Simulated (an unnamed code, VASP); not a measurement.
# IrO in VASP and in the unnamed code

INCAR

```
SYSTEM = IrO
PREC = Accurate
ENCUT = 600
EDIFF = 1E-6
ISMEAR = 0
SIGMA = 0.1
LREAL = .FALSE.
LASPH = .TRUE.
NELM = 60
ALGO = Normal
ISIF = 3
LWAVE = .FALSE.
LCHARG = .FALSE.
GGA = PE
IBRION = 2
NSW = 90
EDIFFG = -0.04
```

KPOINTS

```
regular mesh
0
G
  6 6 6
  0 0 0
```

Contents of POSCAR:

```
IrO
1.0
    2.8195123734      0.0000000000      0.0000000000
   -1.4097561867      2.4417693417      0.0000000000
    0.0000000000      0.0000000000      2.7500074316
Ir O
1 1
Direct
    0.0000000000      0.0000000000      0.0000000000
    0.6666666667      0.3333333333      0.5000000000
```

Input for the unnamed code:

```yaml
crystal:
  lattice:
    - [2.8195123734, 0.0, 0.0]
    - [-1.4097561867, 2.4417693417, 0.0]
    - [0.0, 0.0, 2.7500074316]
  atoms:
    - { symbol: Ir, position: [0.0, 0.0, 0.0] }
    - { symbol: O, position: [0.6666666667, 0.3333333333, 0.5] }
basis:
  ecutwfc: 420
kpoints:
  mp_grid: { grid: [6, 6, 6] }
hamiltonian:
  xc: pbe
scf:
  occupations: { method: gaussian, width: 0.1 }
  lower_state_search: "off"
output:
  forces: true
  stress: true
  eigenvalues: true
relax:
  adjacent_minimum: "off"
  f_tol: 0.04
  max_steps: 70
  cell: { stress_tol: 0.4 }
```

Alike in both runs: task relaxation of cell and atoms; functional PBE; k mesh 6 × 6 × 6; occupations gaussian, width 0.1 eV; no spin polarisation.

|  | VASP | unnamed code |
| --- | --- | --- |
| version | VASP 6.6.1 | unnamed code |
| potentials or method | VASP PAW PBE potentials, release 64 (Ir, O) | scalar-relativistic, plane waves, PAW |
| plane-wave cutoff (eV) | 600 | 420 |
| valence electrons in the cell | 15 | 23 |

|  | VASP | unnamed code | unnamed code less VASP |
| --- | --- | --- | --- |
| gap on the k mesh at the Fermi level, each at its own relaxed structure (eV) | none | none | - |
| relaxed volume (Å³/atom) | 11.22 | 11.23 | +0.015 |
| relaxed length of the cell vector where the two differ most in proportion (Å) | 3.449 | 3.461 | +0.0126 |

A gap of «none» marks a metal or a gap that the smearing closes. VASP's potentials hold 15 valence electrons a cell and the unnamed code's 23, so a difference there can come from the potentials and not from the codes.

The k mesh is coarse, so the values compare programs but aren't converged. Neither program's run includes spin-orbit coupling. Noted on VASP's run: the volume moved by over 15 %.

Run times:

|  | VASP | unnamed code |
| --- | --- | --- |
| wall time | not given | 7.6 s |
| run on | 1 core | 1 thread |
| processor | Intel Xeon 6975P-C (Granite Rapids) | Intel Xeon 6975P-C (Granite Rapids) |
| launch command | `mpirun -np 1 vasp_std > vasp.out` | `dft run input.yaml --threads 1 --pin off --max-ram 2560MiB --backend cpu --events-out ev --progress --plain --runs-dir out` |

Each run was timed once on a host shared with other jobs, which can slow it. The unnamed code's time covers its whole relaxation, of 13 steps. The unnamed code was a development build.
